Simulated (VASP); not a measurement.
Here is a VASP 6.6.1 calculation.

INCAR

```
SYSTEM = Mg32Si13Ge3
ALGO = Normal ; EDIFF = 1E-7
EDIFFG = -0.03 ; ENCUT = 550
GGA = PS ; GGA_COMPAT = .False.
IBRION = 2 ; ISIF = 8
ISMEAR = -1 ; ISYM = -1
KPAR = 1 ; LASPH = .True.
LCHARG = .False. ; LREAL = Auto
LWAVE = .False. ; NELM = 120
NELMIN = 4 ; NSW = 100
PREC = Accurate ; SIGMA = 0.05
```

File KPOINTS:

```
explicit points
1
Reciprocal
  0.25000000   0.25000000   0.25000000 1
```

The input POSCAR:

```
Mg32Si13Ge3
1.0
   12.6642980000      0.0000000000      0.0000000000
    0.0000000000     12.6642980000      0.0000000000
    0.0000000000      0.0000000000     12.6642980000
Mg Si Ge
64 26 6
Direct
    0.3740590000      0.1264600000      0.1233670000
    0.3757540000      0.1268730000      0.6251320000
    0.3755930000      0.6259060000      0.1231500000
    0.3746370000      0.6259250000      0.6230610000
    0.8748160000      0.1252290000      0.1247670000
    0.8720940000      0.1233670000      0.6243650000
    0.8762330000      0.6255710000      0.1241210000
    0.8725520000      0.6271170000      0.6256050000
    0.1269900000      0.3723420000      0.1259660000
    0.1239670000      0.3784490000      0.6272260000
    0.1258260000      0.8724350000      0.1249170000
    0.1251390000      0.8764810000      0.6241250000
    0.6275560000      0.3769550000      0.1258810000
    0.6270420000      0.3773300000      0.6233100000
    0.6253090000      0.8746500000      0.1276210000
    0.6268190000      0.8740670000      0.6266850000
    0.1233380000      0.1233840000      0.3743310000
    0.1240850000      0.1234130000      0.8753600000
    0.1274940000      0.6273830000      0.3758450000
    0.1261510000      0.6259310000      0.8742520000
    0.6271310000      0.1238530000      0.3764890000
    0.6261910000      0.1267110000      0.8774480000
    0.6262360000      0.6245560000      0.3725340000
    0.6244960000      0.6228200000      0.8722870000
    0.1268030000      0.1255170000      0.1262010000
    0.1260230000      0.1248840000      0.6239150000
    0.1235610000      0.6241230000      0.1232720000
    0.1266550000      0.6255990000      0.6251680000
    0.6288050000      0.1242830000      0.1258800000
    0.6252050000      0.1234050000      0.6246630000
    0.6263830000      0.6264860000      0.1272420000
    0.6276970000      0.6269380000      0.6232710000
    0.3775930000      0.3748580000      0.3731990000
    0.3742350000      0.3750340000      0.8755540000
    0.3745740000      0.8761700000      0.3743920000
    0.3750890000      0.8734960000      0.8782080000
    0.8746570000      0.3749640000      0.3753670000
    0.8773280000      0.3749110000      0.8724540000
    0.8724790000      0.8766890000      0.3744990000
    0.8749570000      0.8764130000      0.8758530000
    0.3736730000      0.3791810000      0.1243150000
    0.3764320000      0.3749930000      0.6263460000
    0.3746500000      0.8779680000      0.1256270000
    0.3753690000      0.8736620000      0.6253600000
    0.8744150000      0.3737930000      0.1222340000
    0.8748950000      0.3772400000      0.6218790000
    0.8744220000      0.8728830000      0.1224120000
    0.8786540000      0.8803160000      0.6234280000
    0.3752070000      0.1250760000      0.3764330000
    0.3761460000      0.1266710000      0.8748210000
    0.3724350000      0.6240900000      0.3755590000
    0.3710760000      0.6215730000      0.8734390000
    0.8734480000      0.1245890000      0.3747920000
    0.8749110000      0.1252870000      0.8730510000
    0.8769950000      0.6244750000      0.3742430000
    0.8729930000      0.6252030000      0.8761680000
    0.1285070000      0.3743490000      0.3753960000
    0.1249750000      0.3770710000      0.8756370000
    0.1263480000      0.8751090000      0.3738920000
    0.1260630000      0.8766040000      0.8765220000
    0.6244670000      0.3751130000      0.3734660000
    0.6218320000      0.3753920000      0.8748360000
    0.6226830000      0.8735610000      0.3747550000
    0.6238880000      0.8763930000      0.8746370000
    0.0005270000      0.0007150000      0.9995400000
    0.0011090000      0.0015670000      0.5008980000
    0.0018700000      0.5010220000      0.0006680000
    0.0034500000      0.5009650000      0.4984830000
    0.4997180000      0.0043880000      0.9998790000
    0.4989170000      0.9991980000      0.5016410000
    0.5001830000      0.4974520000      0.9952710000
    0.4993280000      0.5014610000      0.5010680000
    0.2506470000      0.2510560000      0.9985930000
    0.2505080000      0.2495940000      0.5010660000
    0.2485540000      0.7492960000      0.0006100000
    0.2509070000      0.7488870000      0.5007190000
    0.7528320000      0.2507290000      0.0008770000
    0.7517200000      0.2496990000      0.5010800000
    0.7535460000      0.7532000000      0.9988570000
    0.7507830000      0.7494110000      0.5013760000
    0.2499300000      0.5004300000      0.2499660000
    0.7503130000      0.0005890000      0.2510100000
    0.9993780000      0.2474320000      0.2489650000
    0.0020350000      0.2497610000      0.7492040000
    0.0003820000      0.7516810000      0.2485790000
    0.0004670000      0.7480390000      0.7506980000
    0.4980180000      0.2489760000      0.2526390000
    0.5006860000      0.2470820000      0.7504210000
    0.4993840000      0.7474120000      0.2484500000
    0.4978280000      0.7487540000      0.7512740000
    0.2502040000      0.9986900000      0.2474720000
    0.2516530000      0.9978090000      0.7518850000
    0.2514110000      0.4997970000      0.7505850000
    0.7504710000      0.9961750000      0.7476790000
    0.7482410000      0.4989460000      0.2514970000
    0.7485960000      0.5010090000      0.7508950000
```

Potentials or basis: VASP PAW PBE potentials, release 64 (Mg, Si, Ge_d).

Run with:

```sh
$ cat potpaw_PBE.64/Mg/POTCAR potpaw_PBE.64/Si/POTCAR potpaw_PBE.64/Ge_d/POTCAR > POTCAR
$ mpirun -np 4 vasp_std > vasp.out
```

(1) Estimate the relaxed volume.

(2) What does it give for the space group after relaxing (to 0.1 Å)?

(3) Estimate the relaxed cell.

Results:

(1) 21.16 Å³/atom.

(2) P4/mmm (No. 123).

(3) a = 12.664 Å, b = 12.664 Å, c = 12.664 Å, α = 90.00°, β = 90.00°, γ = 90.00°.

Caveat: the PAW data sets were made with another functional, which shifts forces and pressure a little.

The PBEsol cell relaxation behind this (96 atoms in its input) took 20 min of wall time on 4 MPI ranks of Intel Xeon 6975P-C (Granite Rapids). The host was shared, so the time is rough.
